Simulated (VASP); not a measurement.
# Sc4Te (Pm-3m) in VASP: single point with PBE

Aim: the single point of Sc4Te with PBE.

Program: VASP 6.6.1. These are calculated values, not measurements. Logs are shortened: lines on timing, memory, paths and dates and some standing lists are left out, and cuts for length are marked.

## 1. The cell of the first run

Symmetry: Pm-3m, No. 221, cubic system. The conventional cell has a = 5.192 Å, b = 5.192 Å, c = 5.192 Å, α = 90.00°, β = 90.00°, γ = 90.00°. Within 3.4 Å of Sc (site symmetry 4/mmm) lie 2 Sc at 2.60 Å. Sc (site symmetry m-3m) has 6 Sc at 2.60 Å within 3.4 Å. Te (site symmetry m-3m) has 20 Sc at 3.67 to 4.50 Å within 4.8 Å.

## 2. Single point, PBE

Contents of INCAR:

```
PREC     = Accurate       # precision mode
ENCUT    = 500            # plane-wave cutoff, eV
EDIFF    = 1E-6           # SCF threshold, eV
ISMEAR   = 0              # smearing method
SIGMA    = 0.1            # smearing width, eV
LREAL    = False          # projectors in reciprocal space
LASPH    = True           # aspherical terms in the spheres
NELM     = 120            # most SCF steps
ALGO     = Normal         # electronic algorithm
ISIF     = 2              # what is computed and relaxed
LWAVE    = False          # write WAVECAR
LCHARG   = False          # write CHGCAR
GGA      = PE             # functional
NBANDS   = 33             # bands
GGA_COMPAT= False
```

Contents of KPOINTS:

```
Automatic mesh
0
Gamma
  8 8 8
```

Contents of POSCAR:

```
Sc4Te
1.0
    5.1920375945      0.0000000000      0.0000000000
    0.0000000000      5.1920375945      0.0000000000
    0.0000000000      0.0000000000      5.1920375945
Sc Te
4 1
Direct
    0.0000000000      0.5000000000      0.5000000000
    0.5000000000      0.0000000000      0.5000000000
    0.5000000000      0.5000000000      0.0000000000
    0.5000000000      0.5000000000      0.5000000000
    0.0000000000      0.0000000000      0.0000000000
```

Potentials or basis: VASP PAW PBE potentials, release 64 (Sc_sv, Te).

The run is started by

```
$ cat potpaw_PBE.64/Sc_sv/POTCAR potpaw_PBE.64/Te/POTCAR > POTCAR
$ mpirun -np 1 vasp_std > vasp.out
```

OUTCAR:

```text
PREC = Accurate
   ENCUT = 500
   EDIFF = 1E-6
   ISMEAR = 0
   LREAL = False
   LASPH = True
   NELM = 120
   ISIF = 2
   GGA = PE

 ion  position               nearest neighbor table
   1  0.000  0.500  0.500-   4 2.60   4 2.60
   2  0.500  0.000  0.500-   4 2.60   4 2.60
   3  0.500  0.500  0.000-   4 2.60   4 2.60
   4  0.500  0.500  0.500-   1 2.60   2 2.60   3 2.60   3 2.60   2 2.60   1 2.60
   5  0.000  0.000  0.000-

  LATTYP: Found a simple cubic cell.
 ALAT       =     5.1920375945

  Lattice vectors:

 A1 = (   5.1920375945,   0.0000000000,   0.0000000000)
 A2 = (   0.0000000000,   5.1920375945,   0.0000000000)
 A3 = (   0.0000000000,   0.0000000000,   5.1920375945)

Analysis of symmetry for initial positions (statically):
=====================================================================
 Subroutine PRICEL returns:
 Original cell was already a primitive cell.

 Routine SETGRP: Setting up the symmetry group for a
 simple cubic supercell.

 Subroutine GETGRP returns: Found 48 space group operations
 (whereof 48 operations were pure point group operations)
 out of a pool of 48 trial point group operations.

The static configuration has the point symmetry O_h .

Analysis of symmetry for dynamics (positions and initial velocities):
=====================================================================
 Subroutine PRICEL returns:
 Original cell was already a primitive cell.

 Routine SETGRP: Setting up the symmetry group for a
 simple cubic supercell.

 Subroutine GETGRP returns: Found 48 space group operations
 (whereof 48 operations were pure point group operations)
 out of a pool of 48 trial point group operations.

The dynamic configuration has the point symmetry O_h .

 Subroutine INISYM returns: Found 48 space group operations
 (whereof 48 operations are pure point group operations),
 and found     1 'primitive' translations

----------------------------------------------------------------------------------------

                                     Primitive cell

  volume of cell :     139.9631

  direct lattice vectors                    reciprocal lattice vectors
     5.192037595  0.000000000  0.000000000     0.192602612  0.000000000  0.000000000
     0.000000000  5.192037595  0.000000000     0.000000000  0.192602612  0.000000000
     0.000000000  0.000000000  5.192037595     0.000000000  0.000000000  0.192602612

  length of vectors
     5.192037595  5.192037595  5.192037595     0.192602612  0.192602612  0.192602612

  position of ions in fractional coordinates (direct lattice)
     0.000000000  0.500000000  0.500000000
     0.500000000  0.000000000  0.500000000
     0.500000000  0.500000000  0.000000000
     0.500000000  0.500000000  0.500000000
     0.000000000  0.000000000  0.000000000

  ion indices of the primitive-cell ions
   primitive index   ion index
                 1           1
                 2           2
                 3           3
                 4           4
                 5           5

----------------------------------------------------------------------------------------

 KPOINTS: Automatic mesh

Automatic generation of k-mesh.
 Grid dimensions read from file:
 generate k-points for:    8    8    8

 Generating k-lattice:

  Cartesian coordinates                     Fractional coordinates (reciprocal lattice)
     0.024075326  0.000000000  0.000000000     0.125000000  0.000000000  0.000000000
     0.000000000  0.024075326  0.000000000     0.000000000  0.125000000  0.000000000
     0.000000000  0.000000000  0.024075326     0.000000000  0.000000000  0.125000000

  Length of vectors
     0.024075326  0.024075326  0.024075326

  Shift w.r.t. Gamma in fractional coordinates (k-lattice)
     0.000000000  0.000000000  0.000000000

 Subroutine IBZKPT returns following result:
 ===========================================

 Found     35 irreducible k-points:

 Following reciprocal coordinates:
            Coordinates               Weight
  0.000000  0.000000  0.000000      1.000000
  0.125000  0.000000  0.000000      6.000000
  0.250000  0.000000  0.000000      6.000000
  0.375000  0.000000  0.000000      6.000000
  0.500000  0.000000  0.000000      3.000000
  0.125000  0.125000  0.000000     12.000000
[... 16 lines left out ...]
  0.375000  0.375000  0.125000     24.000000
  0.500000  0.375000  0.125000     24.000000
 [... further k-points ...]
   k-points           NKPTS =     35   k-points in BZ     NKDIM =     35   number of bands    NBANDS=     33
   number of dos      NEDOS =    301   number of ions     NIONS =      5
   total plane-waves  NPLWV =  64000
   dimension x,y,z NGX =    40 NGY =   40 NGZ =   40
   dimension x,y,z NGXF=    80 NGYF=   80 NGZF=   80
   ions per type =               4   1
   NGX,Y,Z   is equivalent  to a cutoff of  12.81, 12.81, 12.81 a.u.
   NGXF,Y,Z  is equivalent  to a cutoff of  25.62, 25.62, 25.62 a.u.
 SYSTEM =  unknown system
   PREC   = accura    normal or accurate (medium, high low for compatibility)
   ISTART =      0    job   : 0-new  1-cont  2-samecut
   ICHARG =      2    charge: 1-file 2-atom 10-const
   ISPIN  =      1    spin polarized calculation?
   LNONCOLLINEAR =      F non collinear calculations
   LSORBIT =      F    spin-orbit coupling
   LASPH  =      T    aspherical Exc in radial PAW
   ENCUT  =  500.0 eV  36.75 Ry    6.06 a.u.   9.47  9.47  9.47*2*pi/ulx,y,z
   NELM   =    120;   NELMIN=  2; NELMDL= -5     # of ELM steps
   EDIFF  = 0.1E-05   stopping-criterion for ELM
   LREAL  =      F    real-space projection
   EDIFFG = 0.1E-04   stopping-criterion for IOM
   NSW    =      0    number of steps for IOM
   IBRION =     -1    ionic relax: 0-MD 1-quasi-New 2-CG
   NFREE  =      0    steps in history (QN), initial steepest desc. (CG)
   ISIF   =      2    stress and relaxation
   ISYM   =      2    0-nonsym 1-usesym 2-fastsym
   POTIM  = 0.5000    time-step for ionic-motion
   TEBEG  =    0.0;   TEEND  =   0.0 temperature during run
   PSTRESS=    0.0 pullay stress
   NELECT =      50.0000    total number of electrons
   NUPDOWN=      -1.0000    fix difference up-down
   EMIN   =  10.00;   EMAX   =-10.00  energy-range for DOS
   EFERMI =   0.00;   METHOD = LEGACY
   ISMEAR =     0;   SIGMA  =   0.10  broadening in eV -4-tet -1-fermi 0-gaus
   EFERMI_NEDOS =   21; number of points for ismear=-14 and -15
   IALGO  =     38    algorithm
   IMIX   =      4    mixing-type and parameters
     AMIX     =   0.40;   BMIX     =  1.00
     AMIX_MAG =   1.60;   BMIX_MAG =  1.00
  volume/ion in A,a.u.               =      27.99       188.90
  Fermi-wavevector in a.u.,A,eV,Ry     =   1.161610  2.195125 18.358855  1.349338
  Thomas-Fermi vector in A             =   2.298180
   LORBIT       =      0    0 simple, 1 ext, 2 COOP (PROOUT), +10 PAW based schemes
   GGA     = PE    functional components
   LHFCALC =     F    Hartree Fock is set to
   AEXX    =    0.0000 exact exchange contribution
   IVDW    =     0    specifies the selected vdW correction
   LEPSILON=     F    determine dielectric tensor
   LRPA    =     F    only Hartree local field effects (RPA)
 non-spin polarized calculation
 Gauss-broadening in eV      SIGMA  =   0.10
  energy-cutoff  :      500.00
  volume of cell :      139.96
 maximum number of plane-waves:      3590
 NGX is ok and might be reduce to    40

 number of electron      49.9999974 magnetization

 Free energy of the ion-electron system (eV)
  ---------------------------------------------------
  ext. energy  EPLUGINS =         0.00000000
  ---------------------------------------------------
  free energy    TOTEN  =       -25.21186883 eV

  energy without entropy =      -25.18849490  energy(sigma->0) =      -25.20018186

 E-fermi :   4.1426     XC(G=0):  -9.3262

 val. band max:        4.1357010045   @ k =   0.5000   0.1250   0.1250
 cond. band min:       4.1500219570   @ k =   0.3750   0.3750   0.1250
 fundamental gap:      0.0143209526
 Fermi energy:         4.1426220546

 k-point     1 :       0.0000    0.0000    0.0000
  band No.  band energies     occupation
      1     -45.7609      2.00000
      2     -45.7222      2.00000
      3     -45.7222      2.00000
      4     -44.0217      2.00000
      5     -24.6405      2.00000
      6     -24.6405      2.00000
[... 25 lines left out ...]
     32       5.6835      0.00000
     33       6.8621      0.00000

 k-point     2 :       0.1250    0.0000    0.0000
  band No.  band energies     occupation
      1     -45.7592      2.00000
      2     -45.7228      2.00000
      3     -45.7222      2.00000
      4     -44.0233      2.00000
      5     -24.6380      2.00000
      6     -24.6380      2.00000
[... 25 lines left out ...]
     32       5.7143      0.00000
     33       6.4595      0.00000

 k-point     3 :       0.2500    0.0000    0.0000
  band No.  band energies     occupation
      1     -45.7551      2.00000
      2     -45.7243      2.00000
      3     -45.7222      2.00000
      4     -44.0271      2.00000
      5     -24.6318      2.00000
      6     -24.6318      2.00000
[... 25 lines left out ...]
     32       5.5412      0.00000
     33       6.1480      0.00000

 k-point     4 :       0.3750    0.0000    0.0000
  band No.  band energies     occupation
      1     -45.7504      2.00000
      2     -45.7264      2.00000
      3     -45.7222      2.00000
      4     -44.0309      2.00000
      5     -24.6252      2.00000
      6     -24.6252      2.00000
[... 673 lines left out ...]
     32       5.7953      0.00000
     33       6.0880      0.00000

 k-point    23 :       0.3750    0.3750    0.1250
  band No.  band energies     occupation
      1     -45.7391      2.00000
      2     -45.7267      2.00000
      3     -45.7256      2.00000
      4     -44.0419      2.00000
      5     -24.5741      2.00000
      6     -24.4608      2.00000
[... 25 lines left out ...]
     32       5.7323      0.00000
     33       5.9377      0.00000

 k-point    24 :       0.5000    0.3750    0.1250
  band No.  band energies     occupation
      1     -45.7367      2.00000
      2     -45.7275      2.00000
      3     -45.7260      2.00000
      4     -44.0435      2.00000
      5     -24.5706      2.00000
      6     -24.4589      2.00000
[... 25 lines left out ...]
     32       5.8899      0.00000
     33       6.1442      0.00000

 [... further k-points ...]

------------------------ aborting loop because EDIFF is reached ----------------------------------------

  FORCE on cell =-STRESS in cart. coord.  units (eV):
  Direction    XX          YY          ZZ          XY          YZ          ZX
  --------------------------------------------------------------------------------------
  -------------------------------------------------------------------------------------
  Total        0.0513373      0.0513373      0.0513373      0.0000000      0.0000000     -0.0000000
  in kB        0.5876652      0.5876652      0.5876652      0.0000000      0.0000000     -0.0000000
  external PRESSURE =       0.5876652 kB  Pullay stress =       0.0000000 kB

 VOLUME and BASIS-vectors are now :
 -----------------------------------------------------------------------------
  energy-cutoff  :      500.00
  volume of cell :      139.96
      direct lattice vectors                 reciprocal lattice vectors
     5.192037595  0.000000000  0.000000000     0.192602612  0.000000000  0.000000000
     0.000000000  5.192037595  0.000000000     0.000000000  0.192602612  0.000000000
     0.000000000  0.000000000  5.192037595     0.000000000  0.000000000  0.192602612

 POSITION                                       TOTAL-FORCE (eV/Angst)
 -----------------------------------------------------------------------------------
      0.00000      2.59602      2.59602         0.000000      0.000000      0.000000
      2.59602      0.00000      2.59602         0.000000      0.000000      0.000000
      2.59602      2.59602      0.00000         0.000000      0.000000      0.000000
      2.59602      2.59602      2.59602         0.000000      0.000000      0.000000
      0.00000      0.00000      0.00000         0.000000      0.000000      0.000000
 -----------------------------------------------------------------------------------
    total drift:                               -0.000000      0.000000     -0.000000

  FREE ENERGIE OF THE ION-ELECTRON SYSTEM (eV)
  ---------------------------------------------------
  free  energy   TOTEN  =       -25.2118688272 eV

  energy  without entropy=      -25.1884949028  energy(sigma->0) =      -25.20018186
```

It took 3.2 min on 1 thread of Intel Xeon 8481C, shared host; peak memory 0.32 GiB.

What came out:

- Free energy: -25.2119 eV
- Pressure: 0.1 GPa
- Band gap on the k mesh: zero (bands 25 and 26 overlap by 1.81 eV)

Caveat: spin-orbit coupling is left out, which moves the levels of the heavy elements.
